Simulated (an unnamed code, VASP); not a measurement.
Two plane-wave programs on ZnS

POSCAR

```
ZnS
1.0
    0.0000000000      2.7046500000      2.7046500000
    2.7046500000      0.0000000000      2.7046500000
    2.7046500000      2.7046500000      0.0000000000
Zn S
1 1
Direct
   -0.0831900616     -0.0831900616      0.0831900616
    0.7500000000      0.7500000000      0.7500000000
```

INCAR.step1

```
SYSTEM = ZnS
PREC = Accurate
ENCUT = 520
ISMEAR = 0
SIGMA = 0.05
LREAL = .False.
LASPH = .True.
NELM = 100
NBANDS = 16
GGA = PE
ALGO = Normal
EDIFF = 1E-4
LWAVE = .True.
LCHARG = .False.
```

INCAR.step2

```
SYSTEM = ZnS
PREC = Accurate
ENCUT = 520
EDIFF = 1E-6
ISMEAR = 0
SIGMA = 0.05
LREAL = .False.
LASPH = .True.
NELM = 100
ALGO = Normal
ISIF = 2
LWAVE = .False.
LCHARG = .False.
METAGGA = R2SCAN
LMIXTAU = .True.
NBANDS = 16
ISTART = 1
```

Contents of KPOINTS:

```
Automatic mesh
0
Gamma
  8 8 8
  0 0 0
```

Input for the unnamed code:

```yaml
crystal:
  lattice:
    - [0.0, 2.70465, 2.70465]
    - [2.70465, 0.0, 2.70465]
    - [2.70465, 2.70465, 0.0]
  atoms:
    - { symbol: Zn, position: [-0.0831900616, -0.0831900616, 0.0831900616] }
    - { symbol: S, position: [0.75, 0.75, 0.75] }
basis:
  ecutwfc: 500
kpoints:
  mp_grid: { grid: [8, 8, 8] }
hamiltonian:
  xc: r2scan
scf:
  occupations: { method: gaussian, width: 0.05 }
output:
  forces: true
  stress: true
  eigenvalues: true
```

Alike in both runs: task single point; functional r2SCAN; k mesh 8 × 8 × 8; occupations gaussian, width 0.05 eV; no spin polarisation.

|  | VASP | unnamed code |
| --- | --- | --- |
| version | VASP 6.6.1 | unnamed code |
| potentials or method | VASP PAW PBE potentials, release 64 (Zn, S) | scalar-relativistic, plane waves, PAW |
| plane-wave cutoff (eV) | 520 | 500 |
| valence electrons in the cell | 18 | 18 |

The unnamed code gave:

| Quantity | Value |
| --- | --- |
| gap on the k mesh at the Fermi level (eV) | 2.60 |
| least direct gap on the mesh (eV) | 2.60 |
| pressure (GPa) | 5.5 |
| traceless stress, the component that is largest in VASP (GPa) | 10.89 |
| rms of the force components (eV/Å) | 1.294 |

**Question.** Which values does VASP return?

**Answer.** gap on the k mesh at the Fermi level (eV): 2.61; least direct gap on the mesh (eV): 2.61; pressure (GPa): 5.6; traceless stress, the component that is largest in VASP (GPa): 11.07; rms of the force components (eV/Å): 1.299.

VASP's potentials were made for PBE, not for r2SCAN. Atom by atom the forces differ by 0.005 eV/Å (rms over components).

Run times:

- unnamed code: 13 s of wall time on 1 thread of an Arm Neoverse V1, started by `dft run input.yaml --threads 1 --pin off --max-ram 2560MiB --backend cpu --events-out ev --progress --plain --runs-dir out`.

Each run was timed once on a host shared with other jobs, which can slow it. A time includes anything else that the run computed. The unnamed code was a development build.
